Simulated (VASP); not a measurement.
# WS2 (v_ha.b) in VASP: single point with PBEsol+D4

Aim: the single point of WS2 (v_ha.b) with PBEsol+D4.

Program: VASP 6.6.1. These are calculated values, not measurements. Logs are shortened: lines on timing, memory, paths and dates and some standing lists are left out, and cuts for length are marked.

## (1) The cell of the first run

The cell holds a slab with vacuum, 3 atoms: a = 3.125 Å, b = 3.125 Å, c = 24.460 Å, α = 90.00°, β = 90.00°, γ = 120.00°.

## (2) Single point, PBEsol+D4

INCAR reads:

```
PREC     = Accurate       # precision mode
ENCUT    = 400            # plane-wave cutoff, eV
EDIFF    = 1E-6           # SCF threshold, eV
ISMEAR   = 0              # smearing method
SIGMA    = 0.04           # smearing width, eV
LREAL    = F              # projectors in reciprocal space
LASPH    = T              # aspherical terms in the spheres
NELM     = 120            # most SCF steps
ALGO     = Normal         # electronic algorithm
ISIF     = 2              # what is computed and relaxed
LWAVE    = F              # write WAVECAR
LCHARG   = F              # write CHGCAR
LDIPOL   = T            
IDIPOL   = 3            
DIPOL    = 0.5 0.5 0.622
GGA      = PS             # functional
IVDW     = 13             # dispersion correction
NBANDS   = 20             # bands
GGA_COMPAT= F            
NELMDL   = -8
```

KPOINTS reads:

```
regular mesh
0
Gamma
  12 12 1
```

POSCAR reads:

```
WS2
1.0
    3.1251687922      0.0000000000      0.0000000000
   -1.5625843961      2.7064755652      0.0000000000
    0.0000000000      0.0000000000     24.4600000000
S W
2 1
Direct
    0.3333333333      0.6666666667      0.5579167927
    0.3333333333      0.6666666667      0.6864661368
    0.6666666667      0.3333333333      0.6222005346
```

Potentials or basis: VASP PAW PBE potentials, release 64 (S, W_sv).

On the command line:

```sh
$ cat potpaw_PBE.64/S/POTCAR potpaw_PBE.64/W_sv/POTCAR > POTCAR
$ mpirun -np 1 vasp_std > vasp.out
```

OUTCAR:

```text
PREC = Accurate
   ENCUT = 400
   EDIFF = 1E-6
   ISMEAR = 0
   LREAL = F
   LASPH = T
   NELM = 120
   ISIF = 2
   GGA = PS
   IVDW = 13
   NELMDL = -8

 ion  position               nearest neighbor table
   1  0.333  0.667  0.558-   3 2.39   3 2.39   3 2.39
   2  0.333  0.667  0.686-   3 2.39   3 2.39   3 2.39
   3  0.667  0.333  0.622-   2 2.39   2 2.39   2 2.39   1 2.39   1 2.39   1 2.39

  LATTYP: Found a hexagonal cell.
 ALAT       =     3.1251687922
 C/A-ratio  =     7.8267772483

  Lattice vectors:

 A1 = (   3.1251687922,   0.0000000000,   0.0000000000)
 A2 = (  -1.5625843961,   2.7064755652,   0.0000000000)
 A3 = (   0.0000000000,   0.0000000000,  24.4600000000)

Analysis of symmetry for initial positions (statically):
=====================================================================
 Subroutine PRICEL returns:
 Original cell was already a primitive cell.

 Routine SETGRP: Setting up the symmetry group for a
 hexagonal supercell.

 Subroutine GETGRP returns: Found  6 space group operations
 (whereof  6 operations were pure point group operations)
 out of a pool of 24 trial point group operations.

The static configuration has the point symmetry C_3v.

Analysis of symmetry for dynamics (positions and initial velocities):
=====================================================================
 Subroutine PRICEL returns:
 Original cell was already a primitive cell.

 Routine SETGRP: Setting up the symmetry group for a
 hexagonal supercell.

 Subroutine GETGRP returns: Found  6 space group operations
 (whereof  6 operations were pure point group operations)
 out of a pool of 24 trial point group operations.

The dynamic configuration has the point symmetry C_3v.

 Subroutine INISYM returns: Found  6 space group operations
 (whereof  6 operations are pure point group operations),
 and found     1 'primitive' translations

----------------------------------------------------------------------------------------

                                     Primitive cell

  volume of cell :     206.8874

  direct lattice vectors                    reciprocal lattice vectors
     3.125168792  0.000000000  0.000000000     0.319982717  0.184742108  0.000000000
    -1.562584396  2.706475565  0.000000000     0.000000000  0.369484215  0.000000000
     0.000000000  0.000000000 24.460000000     0.000000000  0.000000000  0.040883074

  length of vectors
     3.125168792  3.125168792 24.460000000     0.369484215  0.369484215  0.040883074

  position of ions in fractional coordinates (direct lattice)
     0.333333333  0.666666667  0.557916793
     0.333333333  0.666666667  0.686466137
     0.666666667  0.333333333  0.622200535

  ion indices of the primitive-cell ions
   primitive index   ion index
                 1           1
                 2           2
                 3           3

----------------------------------------------------------------------------------------

 KPOINTS: regular mesh

Automatic generation of k-mesh.
 Grid dimensions read from file:
 generate k-points for:   12   12    1

 Generating k-lattice:

  Cartesian coordinates                     Fractional coordinates (reciprocal lattice)
     0.026665226  0.015395176  0.000000000     0.083333333  0.000000000  0.000000000
     0.000000000  0.030790351  0.000000000     0.000000000  0.083333333  0.000000000
     0.000000000  0.000000000  0.040883074     0.000000000  0.000000000  1.000000000

  Length of vectors
     0.030790351  0.030790351  0.040883074

  Shift w.r.t. Gamma in fractional coordinates (k-lattice)
     0.000000000  0.000000000  0.000000000

 Subroutine IBZKPT returns following result:
 ===========================================

 Found     19 irreducible k-points:

 Following reciprocal coordinates:
            Coordinates               Weight
  0.000000  0.000000  0.000000      1.000000
  0.083333  0.000000  0.000000      6.000000
  0.166667  0.000000  0.000000      6.000000
  0.250000  0.000000  0.000000      6.000000
  0.333333  0.000000  0.000000      6.000000
  0.416667  0.000000  0.000000      6.000000
[... 11 lines left out ...]
  0.333333  0.250000  0.000000     12.000000
  0.333333  0.333333  0.000000      2.000000
   k-points           NKPTS =     19   k-points in BZ     NKDIM =     19   number of bands    NBANDS=     20
   number of dos      NEDOS =    301   number of ions     NIONS =      3
   total plane-waves  NPLWV =  64000
   dimension x,y,z NGX =    20 NGY =   20 NGZ =  160
   dimension x,y,z NGXF=    40 NGYF=   40 NGZF=  320
   ions per type =               2   1
   NGX,Y,Z   is equivalent  to a cutoff of  10.64, 10.64, 10.87 a.u.
   NGXF,Y,Z  is equivalent  to a cutoff of  21.28, 21.28, 21.75 a.u.
 SYSTEM =  unknown system
   PREC   = accura    normal or accurate (medium, high low for compatibility)
   ISTART =      0    job   : 0-new  1-cont  2-samecut
   ICHARG =      2    charge: 1-file 2-atom 10-const
   ISPIN  =      1    spin polarized calculation?
   LNONCOLLINEAR =      F non collinear calculations
   LSORBIT =      F    spin-orbit coupling
   LASPH  =      T    aspherical Exc in radial PAW
   ENCUT  =  400.0 eV  29.40 Ry    5.42 a.u.   5.10  5.10 39.89*2*pi/ulx,y,z
   NELM   =    120;   NELMIN=  2; NELMDL= -8     # of ELM steps
   EDIFF  = 0.1E-05   stopping-criterion for ELM
   LREAL  =      F    real-space projection
   EDIFFG = 0.1E-04   stopping-criterion for IOM
   NSW    =      0    number of steps for IOM
   IBRION =     -1    ionic relax: 0-MD 1-quasi-New 2-CG
   NFREE  =      0    steps in history (QN), initial steepest desc. (CG)
   ISIF   =      2    stress and relaxation
   ISYM   =      2    0-nonsym 1-usesym 2-fastsym
   POTIM  = 0.5000    time-step for ionic-motion
   TEBEG  =    0.0;   TEEND  =   0.0 temperature during run
   PSTRESS=    0.0 pullay stress
   NELECT =      26.0000    total number of electrons
   NUPDOWN=      -1.0000    fix difference up-down
   EMIN   =  10.00;   EMAX   =-10.00  energy-range for DOS
   EFERMI =   0.00;   METHOD = LEGACY
   ISMEAR =     0;   SIGMA  =   0.04  broadening in eV -4-tet -1-fermi 0-gaus
   EFERMI_NEDOS =   21; number of points for ismear=-14 and -15
   IALGO  =     38    algorithm
   IMIX   =      4    mixing-type and parameters
     AMIX     =   0.40;   BMIX     =  1.00
     AMIX_MAG =   1.60;   BMIX_MAG =  1.00
  volume/ion in A,a.u.               =      68.96       465.38
  Fermi-wavevector in a.u.,A,eV,Ry     =   0.820014  1.549602  9.148870  0.672423
  Thomas-Fermi vector in A             =   1.930921
   LORBIT       =      0    0 simple, 1 ext, 2 COOP (PROOUT), +10 PAW based schemes
   GGA     = PS    functional components
   LHFCALC =     F    Hartree Fock is set to
   AEXX    =    0.0000 exact exchange contribution
   IVDW    =    13    specifies the selected vdW correction
   LEPSILON=     F    determine dielectric tensor
   LRPA    =     F    only Hartree local field effects (RPA)
 non-spin polarized calculation
 Gauss-broadening in eV      SIGMA  =   0.04
  energy-cutoff  :      400.00
  volume of cell :      206.89
 maximum number of plane-waves:      3789
   NGX = 11   NGY = 11   NGZ = 79

 dipolmoment           0.000000      0.000000     -0.000015 electrons x Angstroem

 number of electron      25.9999998 magnetization

 dipolmoment           0.000000      0.000000      0.000013 electrons x Angstroem

 Free energy of the ion-electron system (eV)
  ---------------------------------------------------
  ext. energy  EPLUGINS =         0.00000000
  ---------------------------------------------------
  free energy    TOTEN  =       -25.24266559 eV

  energy without entropy =      -25.24266559  energy(sigma->0) =      -25.24266559

 E-fermi :  -2.2974     XC(G=0):  -3.2304

 val. band max:       -2.4852471367   @ k =   0.3333   0.3333   0.0000
 cond. band min:      -0.4926449152   @ k =   0.1667   0.1667   0.0000
 fundamental gap:      1.9926022215
 Fermi energy:        -2.2973672332

 k-point     1 :       0.0000    0.0000    0.0000
  band No.  band energies     occupation
      1     -76.3659      2.00000
      2     -40.6616      2.00000
      3     -40.4419      2.00000
      4     -40.4419      2.00000
      5     -17.4510      2.00000
      6     -15.7570      2.00000
[... 12 lines left out ...]
     19       2.9063      0.00000
     20       3.1958      0.00000

 k-point     2 :       0.0833    0.0000    0.0000
  band No.  band energies     occupation
      1     -76.3644      2.00000
      2     -40.6566      2.00000
      3     -40.4700      2.00000
      4     -40.4484      2.00000
      5     -17.3267      2.00000
      6     -15.7105      2.00000
[... 12 lines left out ...]
     19       3.0498      0.00000
     20       3.4731      0.00000

 k-point     3 :       0.1667    0.0000    0.0000
  band No.  band energies     occupation
      1     -76.3603      2.00000
      2     -40.6426      2.00000
      3     -40.5460      2.00000
      4     -40.4660      2.00000
      5     -16.9722      2.00000
      6     -15.5780      2.00000
[... 12 lines left out ...]
     19       3.4670      0.00000
     20       3.9469      0.00000

 k-point     4 :       0.2500    0.0000    0.0000
  band No.  band energies     occupation
      1     -76.3548      2.00000
      2     -40.6482      2.00000
      3     -40.6235      2.00000
      4     -40.4900      2.00000
      5     -16.4432      2.00000
      6     -15.3826      2.00000
[... 314 lines left out ...]
 k-point    18 :       0.3333    0.2500    0.0000
  band No.  band energies     occupation
      1     -76.3418      2.00000
      2     -40.7778      2.00000
      3     -40.6561      2.00000
      4     -40.5782      2.00000
      5     -14.8535      2.00000
      6     -14.7765      2.00000
[... 12 lines left out ...]
     19       5.3869      0.00000
     20       6.7187      0.00000

 k-point    19 :       0.3333    0.3333    0.0000
  band No.  band energies     occupation
      1     -76.3411      2.00000
      2     -40.7452      2.00000
      3     -40.7058      2.00000
      4     -40.5756      2.00000
      5     -14.7475      2.00000
      6     -14.7273      2.00000
[... 12 lines left out ...]
     19       4.7761      0.00000
     20       6.8961      0.00000

------------------------ aborting loop because EDIFF is reached ----------------------------------------

 vacuum level on the upper side and lower side of the slab       (xc-potential included)        -0.008        -0.009

  DFT-D4 for vdW energy calculation

  Edisp (eV):   -0.52698

  FORCE on cell =-STRESS in cart. coord.  units (eV):
  Direction    XX          YY          ZZ          XY          YZ          ZX
  --------------------------------------------------------------------------------------
  -------------------------------------------------------------------------------------
  Total       0.22126     0.22126     0.05755     0.00000     0.00000     0.00000
  in kB       1.71345     1.71345     0.44564     0.00000     0.00000     0.00000
  external pressure =        1.29 kB  Pullay stress =        0.00 kB

 VOLUME and BASIS-vectors are now :
 -----------------------------------------------------------------------------
  energy-cutoff  :      400.00
  volume of cell :      206.89
      direct lattice vectors                 reciprocal lattice vectors
     3.125168792  0.000000000  0.000000000     0.319982717  0.184742108  0.000000000
    -1.562584396  2.706475565  0.000000000     0.000000000  0.369484215  0.000000000
     0.000000000  0.000000000 24.460000000     0.000000000  0.000000000  0.040883074

 POSITION                                       TOTAL-FORCE (eV/Angst)
 -----------------------------------------------------------------------------------
     -0.00000      1.80432     13.64664        -0.000000      0.000000     -0.020314
     -0.00000      1.80432     16.79096        -0.000000      0.000000      0.028095
      1.56258      0.90216     15.21903         0.000000     -0.000000     -0.007782
 -----------------------------------------------------------------------------------
    total drift:                               -0.000000      0.000000      0.000392

  FREE ENERGIE OF THE ION-ELECTRON SYSTEM (eV)
  ---------------------------------------------------
  free  energy   TOTEN  =       -25.7696448038 eV

  energy  without entropy=      -25.7696448038  energy(sigma->0) =      -25.76964480

 vacuum level on the upper side and lower side of the slab         3.187         3.187
```

It took 2.7 min on 1 thread of Intel Xeon 8259CL, shared host; peak memory 0.25 GiB.

Results:

* Free energy: -25.7696 eV
* Largest force: 0.028 eV/Å
* Band gap on the k mesh: 1.99 eV, indirect (least direct gap 2.03 eV)
* Dispersion energy per atom: -0.176 eV

Forces on the atoms (eV/Å):
```
S    0.000  0.000 -0.020
S    0.000  0.000  0.028
W    0.000  0.000 -0.008
```

Levels at points of the mesh, in eV from the valence-band top:
| k point | band 9 | band 10 | band 11 | band 12 | band 13 | band 14 | band 15 | band 16 | band 17 | band 18 |
| --- | --- | --- | --- | --- | --- | --- | --- | --- | --- | --- |
| (0.00, 0.00, 0.00) | -2.82 | -2.27 | -1.52 | -1.52 | -0.22 | 3.04 | 3.04 | 3.20 | 3.20 | 5.15 |
| (0.50, 0.00, 0.00) | -4.57 | -3.43 | -2.26 | -1.14 | -0.99 | 3.10 | 3.48 | 4.10 | 4.90 | 5.24 |

Caveat: the PAW data sets were made with another functional, which shifts forces and pressure a little; spin-orbit coupling is left out, which moves the levels of the heavy elements.
